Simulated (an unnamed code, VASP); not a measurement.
Zn: VASP beside the unnamed code

```
Zn
1.0
     2.70477    0.00000    0.00000
    -1.35239    2.34240    0.00000
     0.00000    0.00000    4.94670
Zn
2
Direct
  0.33333 0.66667 0.25000
  0.66667 0.33333 0.75000
```

Change from the starting cell: strain +0.015 along x and y, +0.000 along z, atoms carried along.

Alike in both runs: task single point; functional PBEsol; k mesh 24 × 24 × 10; occupations gaussian, width 0.15 eV; no spin polarisation.

|  | VASP | unnamed code |
| --- | --- | --- |
| version | VASP 6.6.1 | unnamed code |
| potentials or method | VASP PAW PBE potentials, release 64 (Zn) | scalar-relativistic, plane waves, PAW |
| plane-wave cutoff (eV) | 520 | 420 |
| valence electrons in the cell | 24 | 24 |

The unnamed code gave:

| Quantity | Value |
| --- | --- |
| gap on the k mesh at the Fermi level (eV) | none |
| pressure (GPa) | -7.3 |
| traceless stress, the component that is largest in VASP (GPa) | 2.39 |

Estimate VASP's values.

gap on the k mesh at the Fermi level (eV): none; pressure (GPa): -6.7; traceless stress, the component that is largest in VASP (GPa): 2.29.

VASP's potentials were made for PBE, not for PBEsol. A gap of «none» marks a metal or a gap that the smearing closes.

How long it took:

- unnamed code: 13 s of wall time on 1 thread of an Arm Neoverse V1, started by `dft run input.yaml --threads 1 --pin off --max-ram 2560MiB --backend cpu --events-out ev --progress --plain --runs-dir out`.

Each time is that of a single run on a shared host, so it is rough. A time includes anything else that the run computed. The unnamed code was a development build. These times show the scale of the cost.
